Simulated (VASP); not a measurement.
# Sc2AlN2 (P-1) in VASP: single point with PBE

Aim: the single point of Sc2AlN2 with PBE.

Everything below comes from runs of VASP 6.6.1. Logs are shortened: lines on timing, memory, paths and dates and some standing lists are left out, and cuts for length are marked.

## 1. The cell of the first run

The typed cell holds 5 atoms: a = 4.455 Å, b = 3.994 Å, c = 6.134 Å, α = 130.72°, β = 89.87°, γ = 90.25°.

The cell was generated, and may not be a known phase.

## 2. Single point, PBE

INCAR

```
SYSTEM = Sc2AlN2
PREC = Accurate
ENCUT = 600
EDIFF = 1E-6
ISMEAR = 0
SIGMA = 0.2
LREAL = .FALSE.
LASPH = .TRUE.
NELM = 120
ALGO = Normal
ISIF = 2
LWAVE = .FALSE.
LCHARG = .FALSE.
GGA = PE
NBANDS = 26
GGA_COMPAT = .FALSE.
```

KPOINTS

```
regular mesh
0
G
  5 4 3
  0 0 0
```

POSCAR

```
Sc2AlN2
1.0
    4.2783827551      0.9938417126      0.7450533273
   -0.7278955677      3.7995793287     -0.9940427544
   -0.2723022375     -2.8383978189      5.4309028889
Sc Al N
2 1 2
Direct
    0.5000000000      0.0000000000      0.5000000000
    0.5000000000      0.0000000000      0.0000000000
    0.0000000000      0.5000000000      0.0000000000
    0.0000000000      0.0000000000      0.0000000000
    0.5000000000      0.5000000000      0.5000000000
```

Potentials or basis: VASP PAW PBE potentials, release 64 (Sc_sv, Al, N).

On the command line:

```sh
> cat potpaw_PBE.64/Sc_sv/POTCAR potpaw_PBE.64/Al/POTCAR potpaw_PBE.64/N/POTCAR > POTCAR
> mpirun -np 1 vasp_std > vasp.out
```

OUTCAR:

```text
SYSTEM = Sc2AlN2
   PREC = Accurate
   ENCUT = 600
   EDIFF = 1E-6
   ISMEAR = 0
   LREAL = .FALSE.
   LASPH = .TRUE.
   NELM = 120
   ISIF = 2
   GGA = PE

 ion  position               nearest neighbor table
   1  0.500  0.000  0.500-   5 2.00   5 2.00   2 3.06   2 3.06   2 3.07   2 3.07   3 3.22   3 3.22
                             3 3.22   3 3.22
   2  0.500  0.000  0.000-   4 2.23   4 2.23   5 2.32   5 2.32   3 2.99   3 2.99   3 3.00   3 3.00
                             1 3.06   1 3.06   1 3.07   1 3.07
   3  0.000  0.500  0.000-   4 2.00   4 2.00   2 2.99   2 2.99   2 3.00   2 3.00   1 3.22   1 3.22
                             1 3.22   1 3.22
   4  0.000  0.000  0.000-   3 2.00   3 2.00   2 2.23   2 2.23
   5  0.500  0.500  0.500-   1 2.00   1 2.00   2 2.32   2 2.32

  LATTYP: Found a triclinic cell.
 ALAT       =     3.9943405000
 B/A-ratio  =     1.5012789130
 C/A-ratio  =     1.1638103986
 COS(alpha) =     0.0004317073
 COS(beta)  =     0.0016320130
 COS(gamma) =     0.6693823335

  Lattice vectors:

 A1 = (   0.7278955677,  -3.7995793287,   0.9940427544)
 A2 = (   5.0062783228,  -2.8057376161,   1.7390960817)
 A3 = (  -1.0001978052,   0.9611815098,   4.4368601345)

Analysis of symmetry for initial positions (statically):
=====================================================================
 Subroutine PRICEL returns:
 Original cell was already a primitive cell.

 Routine SETGRP: Setting up the symmetry group for a
 triclinic supercell.

 Subroutine GETGRP returns: Found  2 space group operations
 (whereof  2 operations were pure point group operations)
 out of a pool of  2 trial point group operations.

The static configuration has the point symmetry S_2 .

Analysis of symmetry for dynamics (positions and initial velocities):
=====================================================================
 Subroutine PRICEL returns:
 Original cell was already a primitive cell.

 Routine SETGRP: Setting up the symmetry group for a
 triclinic supercell.

 Subroutine GETGRP returns: Found  2 space group operations
 (whereof  2 operations were pure point group operations)
 out of a pool of  2 trial point group operations.

The dynamic configuration has the point symmetry S_2 .

 Subroutine INISYM returns: Found  2 space group operations
 (whereof  2 operations are pure point group operations),
 and found     1 'primitive' translations

----------------------------------------------------------------------------------------

[... 99 lines left out ...]
   LREAL  =      F    real-space projection
   EDIFFG = 0.1E-04   stopping-criterion for IOM
   NSW    =      0    number of steps for IOM
   IBRION =     -1    ionic relax: 0-MD 1-quasi-New 2-CG
   NFREE  =      0    steps in history (QN), initial steepest desc. (CG)
   ISIF   =      2    stress and relaxation
   ISYM   =      2    0-nonsym 1-usesym 2-fastsym
   POTIM  = 0.5000    time-step for ionic-motion
   TEBEG  =    0.0;   TEEND  =   0.0 temperature during run
   PSTRESS=    0.0 pullay stress
   NELECT =      35.0000    total number of electrons
   NUPDOWN=      -1.0000    fix difference up-down
   EMIN   =  10.00;   EMAX   =-10.00  energy-range for DOS
   EFERMI =   0.00;   METHOD = LEGACY
   ISMEAR =     0;   SIGMA  =   0.20  broadening in eV -4-tet -1-fermi 0-gaus
   EFERMI_NEDOS =   21; number of points for ismear=-14 and -15
   IALGO  =     38    algorithm
   IMIX   =      4    mixing-type and parameters
     AMIX     =   0.40;   BMIX     =  1.00
     AMIX_MAG =   1.60;   BMIX_MAG =  1.00
  volume/ion in A,a.u.               =      16.54       111.65
  Fermi-wavevector in a.u.,A,eV,Ry     =   1.229017  2.322505 20.551360  1.510482
  Thomas-Fermi vector in A             =   2.363920
   LORBIT       =      0    0 simple, 1 ext, 2 COOP (PROOUT), +10 PAW based schemes
   GGA     = PE    functional components
   LHFCALC =     F    Hartree Fock is set to
   AEXX    =    0.0000 exact exchange contribution
   IVDW    =     0    specifies the selected vdW correction
   LEPSILON=     F    determine dielectric tensor
   LRPA    =     F    only Hartree local field effects (RPA)
 non-spin polarized calculation
 Gauss-broadening in eV      SIGMA  =   0.20
  energy-cutoff  :      600.00
  volume of cell :       82.72
 maximum number of plane-waves:      2775
   NGX = 17   NGY = 15   NGZ = 25

 number of electron      35.0000003 magnetization

 Free energy of the ion-electron system (eV)
  ---------------------------------------------------
  ext. energy  EPLUGINS =         0.00000000
  ---------------------------------------------------
  free energy    TOTEN  =       -35.18721966 eV

  energy without entropy =      -35.11690317  energy(sigma->0) =      -35.15206142

 E-fermi :   4.0441     XC(G=0):  -9.9185

 val. band max:        3.9910198796   @ k =  -0.2000   0.2500   0.3333
 cond. band min:       4.0513017912   @ k =   0.0000   0.0000   0.0000
 fundamental gap:      0.0602819115
 Fermi energy:         4.0441385646

 k-point     1 :       0.0000    0.0000    0.0000
  band No.  band energies     occupation
      1     -45.0257      2.00000
      2     -44.9264      2.00000
      3     -23.9391      2.00000
      4     -23.8266      2.00000
      5     -23.7784      2.00000
      6     -23.5601      2.00000
[... 685 lines left out ...]
     25       8.7654      0.00000
     26       9.1804      0.00000

 [... further k-points ...]

------------------------ aborting loop because EDIFF is reached ----------------------------------------

  FORCE on cell =-STRESS in cart. coord.  units (eV):
  Direction    XX          YY          ZZ          XY          YZ          ZX
  --------------------------------------------------------------------------------------
  -------------------------------------------------------------------------------------
  Total        0.2346903      0.3903764      0.0808276      0.0604620     -0.0609253      0.0481177
  in kB        4.5455519      7.5609277      1.5654939      1.1710453     -1.1800201      0.9319574
  external PRESSURE =       4.5573245 kB  Pullay stress =       0.0000000 kB

 VOLUME and BASIS-vectors are now :
 -----------------------------------------------------------------------------
  energy-cutoff  :      600.00
  volume of cell :       82.72
      direct lattice vectors                 reciprocal lattice vectors
     4.278382755  0.993841713  0.745053327     0.215344630  0.051060533  0.037483441
    -0.727895568  3.799579329 -0.994042754    -0.090813202  0.283340192  0.143531115
    -0.272302237 -2.838397819  5.430902889    -0.046164596  0.044856159  0.205260327

 POSITION                                       TOTAL-FORCE (eV/Angst)
 -----------------------------------------------------------------------------------
      2.00304     -0.92228      3.08798         0.000000      0.000000      0.000000
      2.13919      0.49692      0.37253         0.000000     -0.000000     -0.000000
     -0.36395      1.89979     -0.49702         0.000000     -0.000000     -0.000000
      0.00000      0.00000      0.00000        -0.000000     -0.000000     -0.000000
      1.63909      0.97751      2.59096        -0.000000      0.000000     -0.000000
 -----------------------------------------------------------------------------------
    total drift:                                0.000000      0.000000      0.000000

  FREE ENERGIE OF THE ION-ELECTRON SYSTEM (eV)
  ---------------------------------------------------
  free  energy   TOTEN  =       -35.1872196648 eV

  energy  without entropy=      -35.1169031689  energy(sigma->0) =      -35.15206142
```

Run time: 99 s. Hardware: 1 thread of Intel Xeon 8481C, shared host; peak memory 0.27 GiB.

Results:

```yaml
Free_energy: -35.1872 eV
Pressure: 0.5 GPa
Band_gap_on_the_k_mesh: zero (an odd number of electrons rules out a gap without spin polarisation)
```

Levels at points of the mesh, in eV from the Fermi level:
| k point | band 13 | band 14 | band 15 | band 16 | band 17 | band 18 | band 19 | band 20 | band 21 | band 22 |
| --- | --- | --- | --- | --- | --- | --- | --- | --- | --- | --- |
| (0.00, 0.00, 0.00) | -2.92 | -2.86 | -0.64 | -0.35 | -0.28 | 0.01 | 0.41 | 0.89 | 1.46 | 3.21 |
| (0.00, 0.50, 0.00) | -3.70 | -2.21 | -2.00 | -1.92 | -1.39 | -1.08 | 0.47 | 1.06 | 2.25 | 3.23 |

Caveat: the k points lie up to 0.45 Å⁻¹ apart, too coarse for converged energies and pressures of a metal.

The gap in the log of VASP goes by the Fermi energy; the results here count the filled bands.